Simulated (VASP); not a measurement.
# HoGeF4 (P4/mmm) in VASP: single point with PBE

Aim: the single point of HoGeF4 with PBE.

All numbers are computed with VASP 6.6.1; they aren't measurements. Logs are shortened: lines on timing, memory, paths and dates and some standing lists are left out, and cuts for length are marked.

## Step 1: The cell of the first run

Symmetry: P4/mmm, No. 123, tetragonal system. Conventional cell: a = 3.431 Å, b = 3.431 Å, c = 8.683 Å, α = 90.00°, β = 90.00°, γ = 90.00°. Ho (site symmetry 4/mmm) has 2 F at 1.99 Å within 2.6 Å. Ge (site symmetry 4/mmm) has 10 F at 2.36 to 2.69 Å within 3.1 Å. F (site symmetry 4mm) has 5 F at 2.32 to 2.71 Å and 4 Ge at 2.69 Å within 3.1 Å. F (site symmetry 4mm) has 1 Ho at 1.99 Å and 1 Ge at 2.36 Å within 2.6 Å.

The cell was generated, and may not be a known phase.

## Step 2: Single point, PBE

INCAR reads:

```
SYSTEM = HoGeF4
PREC = Accurate ; ENCUT = 800
EDIFF = 1E-6 ; ISMEAR = 0
SIGMA = 0.1 ; LREAL = .FALSE.
LASPH = .TRUE. ; NELM = 300
ALGO = All ; ISIF = 2
LWAVE = .FALSE. ; LCHARG = .FALSE.
GGA = PE ; NBANDS = 40
GGA_COMPAT = .FALSE. ; LMAXMIX = 6
ISEARCH = 1 ; KPAR = 4
```

KPOINTS reads:

```
Automatic mesh
0
G
  4 4 4
  0 0 0
```

POSCAR reads:

```
HoGeF4
1.0
    3.4312583094      0.0000000000      0.0000000000
    0.0000000000      3.4312583094      0.0000000000
    0.0000000000      0.0000000000      8.6832333277
Ho Ge F
1 1 4
Direct
    0.0000000000      0.0000000000      0.5000000000
    0.0000000000      0.0000000000      0.0000000000
    0.5000000000      0.5000000000      0.8664572670
    0.5000000000      0.5000000000      0.1335427330
    0.0000000000      0.0000000000      0.7287227369
    0.0000000000      0.0000000000      0.2712772631
```

Potentials or basis: VASP PAW PBE potentials, release 64 (Ho, Ge_d, F).

Run with:

```sh
$ cat potpaw_PBE.64/Ho/POTCAR potpaw_PBE.64/Ge_d/POTCAR potpaw_PBE.64/F/POTCAR > POTCAR
$ mpirun -np 4 vasp_std > vasp.out
```

OUTCAR:

```text
SYSTEM = HoGeF4
   PREC = Accurate
   ENCUT = 800
   EDIFF = 1E-6
   ISMEAR = 0
   LREAL = .FALSE.
   LASPH = .TRUE.
   NELM = 300
   ISIF = 2
   GGA = PE

 ion  position               nearest neighbor table
   1  0.000  0.000  0.500-   5 1.99   6 1.99
   2  0.000  0.000  0.000-   5 2.36   6 2.36
   3  0.500  0.500  0.866-
   4  0.500  0.500  0.134-
   5  0.000  0.000  0.729-   1 1.99   2 2.36
   6  0.000  0.000  0.271-   1 1.99   2 2.36

  LATTYP: Found a simple tetragonal cell.
 ALAT       =     3.4312583094
 C/A-ratio  =     2.5306265354

  Lattice vectors:

 A1 = (   3.4312583094,   0.0000000000,   0.0000000000)
 A2 = (   0.0000000000,   3.4312583094,   0.0000000000)
 A3 = (   0.0000000000,   0.0000000000,   8.6832333277)

Analysis of symmetry for initial positions (statically):
=====================================================================
 Subroutine PRICEL returns:
 Original cell was already a primitive cell.

 Routine SETGRP: Setting up the symmetry group for a
 simple tetragonal supercell.

 Subroutine GETGRP returns: Found 16 space group operations
 (whereof 16 operations were pure point group operations)
 out of a pool of 16 trial point group operations.

The static configuration has the point symmetry D_4h.

Analysis of symmetry for dynamics (positions and initial velocities):
=====================================================================
 Subroutine PRICEL returns:
 Original cell was already a primitive cell.

 Routine SETGRP: Setting up the symmetry group for a
 simple tetragonal supercell.

 Subroutine GETGRP returns: Found 16 space group operations
 (whereof 16 operations were pure point group operations)
 out of a pool of 16 trial point group operations.

The dynamic configuration has the point symmetry D_4h.

 Subroutine INISYM returns: Found 16 space group operations
 (whereof 16 operations are pure point group operations),
 and found     1 'primitive' translations

----------------------------------------------------------------------------------------

                                     Primitive cell

  volume of cell :     102.2323

  direct lattice vectors                    reciprocal lattice vectors
     3.431258309  0.000000000  0.000000000     0.291438274  0.000000000  0.000000000
     0.000000000  3.431258309  0.000000000     0.000000000  0.291438274  0.000000000
     0.000000000  0.000000000  8.683233328     0.000000000  0.000000000  0.115164474

  length of vectors
     3.431258309  3.431258309  8.683233328     0.291438274  0.291438274  0.115164474

  position of ions in fractional coordinates (direct lattice)
     0.000000000  0.000000000  0.500000000
     0.000000000  0.000000000  0.000000000
     0.500000000  0.500000000  0.866457267
     0.500000000  0.500000000  0.133542733
     0.000000000  0.000000000  0.728722737
     0.000000000  0.000000000  0.271277263

  ion indices of the primitive-cell ions
   primitive index   ion index
                 1           1
                 2           2
                 3           3
                 4           4
                 5           5
                 6           6

----------------------------------------------------------------------------------------

 KPOINTS: Automatic mesh

Automatic generation of k-mesh.
 Grid dimensions read from file:
 generate k-points for:    4    4    4

 Generating k-lattice:

  Cartesian coordinates                     Fractional coordinates (reciprocal lattice)
     0.072859569  0.000000000  0.000000000     0.250000000  0.000000000  0.000000000
     0.000000000  0.072859569  0.000000000     0.000000000  0.250000000  0.000000000
     0.000000000  0.000000000  0.028791119     0.000000000  0.000000000  0.250000000

  Length of vectors
     0.072859569  0.072859569  0.028791119

  Shift w.r.t. Gamma in fractional coordinates (k-lattice)
     0.000000000  0.000000000  0.000000000

 Subroutine IBZKPT returns following result:
 ===========================================

 Found     18 irreducible k-points:

 Following reciprocal coordinates:
            Coordinates               Weight
  0.000000  0.000000  0.000000      1.000000
  0.250000  0.000000  0.000000      4.000000
  0.500000  0.000000  0.000000      2.000000
  0.250000  0.250000  0.000000      4.000000
  0.500000  0.250000  0.000000      4.000000
  0.500000  0.500000  0.000000      1.000000
[... 10 lines left out ...]
  0.500000  0.250000  0.500000      4.000000
  0.500000  0.500000  0.500000      1.000000
   k-points           NKPTS =     18   k-points in BZ     NKDIM =     18   number of bands    NBANDS=     40
   number of dos      NEDOS =    301   number of ions     NIONS =      6
   total plane-waves  NPLWV =  81920
   dimension x,y,z NGX =    32 NGY =   32 NGZ =   80
   dimension x,y,z NGXF=    64 NGYF=   64 NGZF=  160
   ions per type =               1   1   4
   NGX,Y,Z   is equivalent  to a cutoff of  15.50, 15.50, 15.32 a.u.
   NGXF,Y,Z  is equivalent  to a cutoff of  31.01, 31.01, 30.63 a.u.
 SYSTEM =  HoGeF4
   PREC   = accura    normal or accurate (medium, high low for compatibility)
   ISTART =      0    job   : 0-new  1-cont  2-samecut
   ICHARG =      2    charge: 1-file 2-atom 10-const
   ISPIN  =      1    spin polarized calculation?
   LNONCOLLINEAR =      F non collinear calculations
   LSORBIT =      F    spin-orbit coupling
   LASPH  =      T    aspherical Exc in radial PAW
   ENCUT  =  800.0 eV  58.80 Ry    7.67 a.u.   7.91  7.91 20.03*2*pi/ulx,y,z
   NELM   =    300;   NELMIN=  2; NELMDL= -5     # of ELM steps
   EDIFF  = 0.1E-05   stopping-criterion for ELM
   LREAL  =      F    real-space projection
[... 7 lines left out ...]
   TEBEG  =    0.0;   TEEND  =   0.0 temperature during run
   PSTRESS=    0.0 pullay stress
   NELECT =      63.0000    total number of electrons
   NUPDOWN=      -1.0000    fix difference up-down
   EMIN   =  10.00;   EMAX   =-10.00  energy-range for DOS
   EFERMI =   0.00;   METHOD = LEGACY
   ISMEAR =     0;   SIGMA  =   0.10  broadening in eV -4-tet -1-fermi 0-gaus
   EFERMI_NEDOS =   21; number of points for ismear=-14 and -15
   IALGO  =     58    algorithm
   IMIX   =      4    mixing-type and parameters
     AMIX     =   0.40;   BMIX     =  1.00
     AMIX_MAG =   1.60;   BMIX_MAG =  1.00
  volume/ion in A,a.u.               =      17.04       114.98
  Fermi-wavevector in a.u.,A,eV,Ry     =   1.393132  2.632638 26.406413  1.940817
  Thomas-Fermi vector in A             =   2.516808
   LORBIT       =      0    0 simple, 1 ext, 2 COOP (PROOUT), +10 PAW based schemes
   GGA     = PE    functional components
   LHFCALC =     F    Hartree Fock is set to
   AEXX    =    0.0000 exact exchange contribution
   IVDW    =     0    specifies the selected vdW correction
   LEPSILON=     F    determine dielectric tensor
   LRPA    =     F    only Hartree local field effects (RPA)
 non-spin polarized calculation
 Gauss-broadening in eV      SIGMA  =   0.10
  energy-cutoff  :      800.00
  volume of cell :      102.23
 maximum number of plane-waves:      5276
 NGX is ok and might be reduce to    32
   NGX = 15   NGY = 15   NGZ = 41

 number of electron      63.0000012 magnetization

 Free energy of the ion-electron system (eV)
  ---------------------------------------------------
  ext. energy  EPLUGINS =         0.00000000
  ---------------------------------------------------
  free energy    TOTEN  =       -26.39617006 eV

  energy without entropy =      -26.20819949  energy(sigma->0) =      -26.30218477

 E-fermi :   0.2784     XC(G=0):  -9.3529

 val. band max:        0.2672915165   @ k =   0.2500   0.0000   0.5000
 cond. band min:       0.2801850659   @ k =   0.2500   0.0000   0.0000
 fundamental gap:      0.0128935494
 Fermi energy:         0.2784353469

 k-point     1 :       0.0000    0.0000    0.0000
  band No.  band energies     occupation
      1     -46.2301      2.00000
      2     -24.1074      2.00000
      3     -23.8694      2.00000
      4     -23.8670      2.00000
      5     -23.8340      2.00000
      6     -23.8340      2.00000
[... 32 lines left out ...]
     39       6.9071      0.00000
     40       7.3037      0.00000

 k-point     2 :       0.2500    0.0000    0.0000
  band No.  band energies     occupation
      1     -46.2165      2.00000
      2     -24.0815      2.00000
      3     -23.8670      2.00000
      4     -23.8584      2.00000
      5     -23.8388      2.00000
      6     -23.8361      2.00000
[... 32 lines left out ...]
     39       5.7160      0.00000
     40       6.4981      0.00000

 k-point     3 :       0.5000    0.0000    0.0000
  band No.  band energies     occupation
      1     -46.2028      2.00000
      2     -24.0554      2.00000
      3     -23.8662      2.00000
      4     -23.8483      2.00000
      5     -23.8438      2.00000
      6     -23.8392      2.00000
[... 32 lines left out ...]
     39       6.2555      0.00000
     40       6.5068      0.00000

 k-point     4 :       0.2500    0.2500    0.0000
  band No.  band energies     occupation
      1     -46.2030      2.00000
      2     -24.0575      2.00000
      3     -23.8607      2.00000
      4     -23.8539      2.00000
      5     -23.8418      2.00000
      6     -23.8385      2.00000
[... 32 lines left out ...]
     39       5.2202      0.00000
     40       6.0621      0.00000
[... 514 lines left out ...]
     39       5.2557      0.00000
     40       5.6533      0.00000

 k-point    17 :       0.5000    0.2500    0.5000
  band No.  band energies     occupation
      1     -46.1895      2.00000
      2     -24.0930      2.00000
      3     -23.8475      2.00000
      4     -23.8464      2.00000
      5     -23.8417      2.00000
      6     -23.8364      2.00000
[... 32 lines left out ...]
     39       6.0030      0.00000
     40       6.1788      0.00000

 k-point    18 :       0.5000    0.5000    0.5000
  band No.  band energies     occupation
      1     -46.1761      2.00000
      2     -24.0749      2.00000
      3     -23.8557      2.00000
      4     -23.8396      2.00000
      5     -23.8396      2.00000
      6     -23.8381      2.00000
[... 32 lines left out ...]
     39       5.8268      0.00000
     40       7.4104      0.00000

------------------------ aborting loop because EDIFF is reached ----------------------------------------

  FORCE on cell =-STRESS in cart. coord.  units (eV):
  Direction    XX          YY          ZZ          XY          YZ          ZX
  --------------------------------------------------------------------------------------
  -------------------------------------------------------------------------------------
  Total       -0.3508706     -0.3508706      1.7730999      0.0000000      0.0000000      0.0000000
  in kB       -5.4988175     -5.4988175     27.7878845      0.0000000      0.0000000      0.0000000
  external PRESSURE =       5.5967498 kB  Pullay stress =       0.0000000 kB

 VOLUME and BASIS-vectors are now :
 -----------------------------------------------------------------------------
  energy-cutoff  :      800.00
  volume of cell :      102.23
      direct lattice vectors                 reciprocal lattice vectors
     3.431258309  0.000000000  0.000000000     0.291438274  0.000000000  0.000000000
     0.000000000  3.431258309  0.000000000     0.000000000  0.291438274  0.000000000
     0.000000000  0.000000000  8.683233328     0.000000000  0.000000000  0.115164474

 POSITION                                       TOTAL-FORCE (eV/Angst)
 -----------------------------------------------------------------------------------
      0.00000      0.00000      4.34162        -0.000000      0.000000      0.000000
      0.00000      0.00000      0.00000        -0.000000      0.000000      0.000000
      1.71563      1.71563      7.52365         0.000000      0.000000     -0.041797
      1.71563      1.71563      1.15958        -0.000000     -0.000000      0.041797
      0.00000      0.00000      6.32767        -0.000000      0.000000      0.591548
      0.00000      0.00000      2.35556        -0.000000      0.000000     -0.591548
 -----------------------------------------------------------------------------------
    total drift:                                0.000000      0.000000      0.000000

  FREE ENERGIE OF THE ION-ELECTRON SYSTEM (eV)
  ---------------------------------------------------
  free  energy   TOTEN  =       -26.3961700572 eV

  energy  without entropy=      -26.2082163903  energy(sigma->0) =      -26.30219322
```

Wall time 3.3 min (4 MPI ranks of Intel Xeon Platinum 8375C at 2.90GHz (Ice Lake), shared host); peak memory 0.48 GiB.

What came out:

```yaml
Free_energy: -26.3962 eV
Pressure: 0.6 GPa
Largest_force: 0.592 eV/Å
Band_gap_on_the_k_mesh: zero (an odd number of electrons rules out a gap without spin polarisation)
```

Forces in eV/Å, atoms in the order of the input:
```
Ho   0.000  0.000  0.000
Ge   0.000  0.000  0.000
F    0.000  0.000 -0.042
F    0.000  0.000  0.042
F    0.000  0.000  0.592
F    0.000  0.000 -0.592
```

Caveat: the k points lie up to 0.46 Å⁻¹ apart, too coarse for converged energies and pressures of a metal; spin-orbit coupling is left out, which moves the levels of the heavy elements; an odd number of electrons without spin polarisation forces a metal; a magnetic or distorted state may lie lower; the run has no spin polarisation; semilocal functionals describe open f shells poorly, which spoils levels, moments and volumes. With open d or f shells a metallic result of PBE can be an artefact of self-interaction; +U or a hybrid may open a gap.
